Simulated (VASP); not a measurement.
# BiTe (Fm-3m) in VASP: settings compared

BiTe is run at these levels: PBEsol, r2SCAN; tasks: single point.

Program: VASP 6.6.1. These are calculated values, not measurements. Logs are shortened: lines on timing, memory, paths and dates and some standing lists are left out, and cuts for length are marked.

## (1) The cell of the first run

It takes space group Fm-3m (No. 225, cubic). Conventional cell: a = 6.470 Å, b = 6.470 Å, c = 6.470 Å, α = 90.00°, β = 90.00°, γ = 90.00°. Bi (site symmetry m-3m) has 6 Te at 3.23 Å within 4.3 Å. Within 4.3 Å of Te (site symmetry m-3m) lie 6 Bi at 3.23 Å.

## (2) Single point, PBEsol

Input file INCAR:

```
ALGO = Normal
EDIFF = 1E-6
ENCUT = 500
GGA = PS
GGA_COMPAT = F
ISIF = 2
ISMEAR = 0
LASPH = T
LCHARG = T
LELF = T
LREAL = F
LVHAR = T
LWAVE = F
NBANDS = 18
NELM = 120
PREC = Accurate
SIGMA = 0.05
```

Input file KPOINTS:

```
k-points
0
Gamma
  8 8 8
```

Input file POSCAR:

```
BiTe
1.0
    0.0000000000      3.2350000000      3.2350000000
    3.2350000000      0.0000000000      3.2350000000
    3.2350000000      3.2350000000      0.0000000000
Bi Te
1 1
Direct
    0.0000000000      0.0000000000      0.0000000000
    0.5000000000      0.5000000000      0.5000000000
```

Potentials or basis: VASP PAW PBE potentials, release 64 (Bi_d, Te).

The run is started by

```
> cat potpaw_PBE.64/Bi_d/POTCAR potpaw_PBE.64/Te/POTCAR > POTCAR
> mpirun -np 1 vasp_std > vasp.out
```

OUTCAR:

```text
EDIFF = 1E-6
   ENCUT = 500
   GGA = PS
   ISIF = 2
   ISMEAR = 0
   LASPH = T
   LREAL = F
   NELM = 120
   PREC = Accurate

 ion  position               nearest neighbor table
   1  0.000  0.000  0.000-   2 3.23   2 3.23   2 3.23   2 3.23   2 3.23   2 3.23
   2  0.500  0.500  0.500-   1 3.23   1 3.23   1 3.23   1 3.23   1 3.23   1 3.23

  LATTYP: Found a face centered cubic cell.
 ALAT       =     6.4700000000

  Lattice vectors:

 A1 = (   0.0000000000,   3.2350000000,   3.2350000000)
 A2 = (   3.2350000000,   0.0000000000,   3.2350000000)
 A3 = (   3.2350000000,   3.2350000000,   0.0000000000)

Analysis of symmetry for initial positions (statically):
=====================================================================
 Subroutine PRICEL returns:
 Original cell was already a primitive cell.

 Routine SETGRP: Setting up the symmetry group for a
 face centered cubic supercell.

 Subroutine GETGRP returns: Found 48 space group operations
 (whereof 48 operations were pure point group operations)
 out of a pool of 48 trial point group operations.

The static configuration has the point symmetry O_h .

Analysis of symmetry for dynamics (positions and initial velocities):
=====================================================================
 Subroutine PRICEL returns:
 Original cell was already a primitive cell.

 Routine SETGRP: Setting up the symmetry group for a
 face centered cubic supercell.

 Subroutine GETGRP returns: Found 48 space group operations
 (whereof 48 operations were pure point group operations)
 out of a pool of 48 trial point group operations.

The dynamic configuration has the point symmetry O_h .

 Subroutine INISYM returns: Found 48 space group operations
 (whereof 48 operations are pure point group operations),
 and found     1 'primitive' translations

----------------------------------------------------------------------------------------

                                     Primitive cell

  volume of cell :      67.7100

  direct lattice vectors                    reciprocal lattice vectors
     0.000000000  3.235000000  3.235000000    -0.154559505  0.154559505  0.154559505
     3.235000000  0.000000000  3.235000000     0.154559505 -0.154559505  0.154559505
     3.235000000  3.235000000  0.000000000     0.154559505  0.154559505 -0.154559505
[... 80 lines left out ...]
   LSORBIT =      F    spin-orbit coupling
   LASPH  =      T    aspherical Exc in radial PAW
   ENCUT  =  500.0 eV  36.75 Ry    6.06 a.u.   8.34  8.34  8.34*2*pi/ulx,y,z
   NELM   =    120;   NELMIN=  2; NELMDL= -5     # of ELM steps
   EDIFF  = 0.1E-05   stopping-criterion for ELM
   LREAL  =      F    real-space projection
   EDIFFG = 0.1E-04   stopping-criterion for IOM
   NSW    =      0    number of steps for IOM
   IBRION =     -1    ionic relax: 0-MD 1-quasi-New 2-CG
   NFREE  =      0    steps in history (QN), initial steepest desc. (CG)
   ISIF   =      2    stress and relaxation
   ISYM   =      2    0-nonsym 1-usesym 2-fastsym
   POTIM  = 0.5000    time-step for ionic-motion
   TEBEG  =    0.0;   TEEND  =   0.0 temperature during run
   PSTRESS=    0.0 pullay stress
   NELECT =      21.0000    total number of electrons
   NUPDOWN=      -1.0000    fix difference up-down
   EMIN   =  10.00;   EMAX   =-10.00  energy-range for DOS
   EFERMI =   0.00;   METHOD = LEGACY
   ISMEAR =     0;   SIGMA  =   0.05  broadening in eV -4-tet -1-fermi 0-gaus
   EFERMI_NEDOS =   21; number of points for ismear=-14 and -15
   IALGO  =     38    algorithm
   IMIX   =      4    mixing-type and parameters
     AMIX     =   0.40;   BMIX     =  1.00
     AMIX_MAG =   1.60;   BMIX_MAG =  1.00
  volume/ion in A,a.u.               =      33.86       228.46
  Fermi-wavevector in a.u.,A,eV,Ry     =   1.108146  2.094092 16.707785  1.227988
  Thomas-Fermi vector in A             =   2.244669
   LORBIT       =      0    0 simple, 1 ext, 2 COOP (PROOUT), +10 PAW based schemes
   GGA     = PS    functional components
   LHFCALC =     F    Hartree Fock is set to
   AEXX    =    0.0000 exact exchange contribution
   IVDW    =     0    specifies the selected vdW correction
   LEPSILON=     F    determine dielectric tensor
   LRPA    =     F    only Hartree local field effects (RPA)
 non-spin polarized calculation
 Gauss-broadening in eV      SIGMA  =   0.05
  energy-cutoff  :      500.00
  volume of cell :       67.71
 maximum number of plane-waves:      1759
 NGX is ok and might be reduce to    36

 number of electron      21.0000001 magnetization

 Free energy of the ion-electron system (eV)
  ---------------------------------------------------
  ext. energy  EPLUGINS =         0.00000000
  ---------------------------------------------------
  free energy    TOTEN  =        -7.98178141 eV

  energy without entropy =       -7.97839861  energy(sigma->0) =       -7.98009001

 E-fermi :   6.4612     XC(G=0):  -9.5916

 val. band max:        6.4508326440   @ k =   0.5000   0.2500   0.1250
 cond. band min:       6.4671137264   @ k =  -0.2500   0.2500   0.0000
 fundamental gap:      0.0162810824
 Fermi energy:         6.4611675620

 k-point     1 :       0.0000    0.0000    0.0000
  band No.  band energies     occupation
      1     -16.5530      2.00000
      2     -16.5530      2.00000
      3     -16.5489      2.00000
      4     -16.5489      2.00000
      5     -16.5489      2.00000
      6      -7.0439      2.00000
[... 481 lines left out ...]
      5     -16.5407      2.00000
      6      -4.9279      2.00000
[... 10 lines left out ...]
     17      15.4113      0.00000
     18      17.4143      0.00000

 [... further k-points ...]

------------------------ aborting loop because EDIFF is reached ----------------------------------------

  FORCE on cell =-STRESS in cart. coord.  units (eV):
  Direction    XX          YY          ZZ          XY          YZ          ZX
  --------------------------------------------------------------------------------------
  -------------------------------------------------------------------------------------
  Total       -0.7869779     -0.7869779     -0.7869779      0.0000000     -0.0000000      0.0000000
  in kB      -18.6217399    -18.6217399    -18.6217399      0.0000000     -0.0000000      0.0000000
  external PRESSURE =     -18.6217399 kB  Pullay stress =       0.0000000 kB

 VOLUME and BASIS-vectors are now :
 -----------------------------------------------------------------------------
  energy-cutoff  :      500.00
  volume of cell :       67.71
      direct lattice vectors                 reciprocal lattice vectors
     0.000000000  3.235000000  3.235000000    -0.154559505  0.154559505  0.154559505
     3.235000000  0.000000000  3.235000000     0.154559505 -0.154559505  0.154559505
     3.235000000  3.235000000  0.000000000     0.154559505  0.154559505 -0.154559505

 POSITION                                       TOTAL-FORCE (eV/Angst)
 -----------------------------------------------------------------------------------
      0.00000      0.00000      0.00000         0.000000      0.000000     -0.000000
      3.23500      3.23500      3.23500        -0.000000      0.000000      0.000000
 -----------------------------------------------------------------------------------
    total drift:                               -0.000000      0.000000      0.000000

  FREE ENERGIE OF THE ION-ELECTRON SYSTEM (eV)
  ---------------------------------------------------
  free  energy   TOTEN  =        -7.9817814073 eV

  energy  without entropy=       -7.9783986094  energy(sigma->0) =       -7.98009001
```

OSZICAR:

```text
N       E                     dE             d eps       ncg     rms          rms(c)
DAV:   1     0.157113272412E+03    0.15711E+03   -0.96626E+03  1044   0.108E+03
DAV:   2     0.360912927375E+01   -0.15350E+03   -0.14930E+03  1132   0.295E+02
DAV:   3    -0.768900032537E+01   -0.11298E+02   -0.11164E+02  1284   0.864E+01
DAV:   4    -0.799301540263E+01   -0.30402E+00   -0.30370E+00  1268   0.156E+01
DAV:   5    -0.800621221506E+01   -0.13197E-01   -0.13196E-01  1418   0.303E+00    0.623E+00
DAV:   6    -0.798148919523E+01    0.24723E-01   -0.74053E-02  1510   0.183E+00    0.388E+00
DAV:   7    -0.798226759982E+01   -0.77840E-03   -0.22960E-02  1212   0.917E-01    0.450E-01
DAV:   8    -0.798172816295E+01    0.53944E-03   -0.40169E-03  1332   0.467E-01    0.879E-02
DAV:   9    -0.798178277480E+01   -0.54612E-04   -0.37325E-04  1166   0.120E-01    0.354E-02
DAV:  10    -0.798178301454E+01   -0.23973E-06   -0.13795E-05  1328   0.208E-02    0.244E-02
DAV:  11    -0.798178194664E+01    0.10679E-05   -0.26961E-06  1106   0.887E-03    0.607E-03
DAV:  12    -0.798178140726E+01    0.53938E-06   -0.40056E-07   598   0.582E-03
   1 F= -.79817814E+01 E0= -.79800900E+01  d E =-.338280E-02
```

stdout:

```text
POSCAR found type information on POSCAR BiTe
 POSCAR found :  2 types and       2 ions
 scaLAPACK will be used
 -----------------------------------------------------------------------------
|                                                                             |
|                                                                             |
|     You enforced a specific xc type in the INCAR file but a different       |
|     I HOPE YOU KNOW WHAT YOU ARE DOING!                                     |
|                                                                             |
 -----------------------------------------------------------------------------

 LDA part: xc-table for (Slater+PW92), standard interpolation
 POSCAR, INCAR and KPOINTS ok, starting setup
 FFT: planning ... GRIDC
 FFT: planning ... GRID_SOFT
 FFT: planning ... GRID
 WAVECAR not read
 entering main loop
```

It took 21 s on 1 thread of Intel Xeon 8481C, shared host; peak memory 0.21 GiB.

Results:

```yaml
Free_energy: -7.9818 eV
Pressure: -1.9 GPa
Band_gap_on_the_k_mesh: zero (an odd number of electrons rules out a gap without spin polarisation)
```

Caveat: the PAW data sets were made with another functional, which shifts forces and pressure a little; spin-orbit coupling is left out, which moves the levels of the heavy elements; an odd number of electrons without spin polarisation forces a metal; a magnetic or distorted state may lie lower.

(Part 1 of 3 ends here.)

The gap in the log of VASP goes by the Fermi energy; the results here count the filled bands.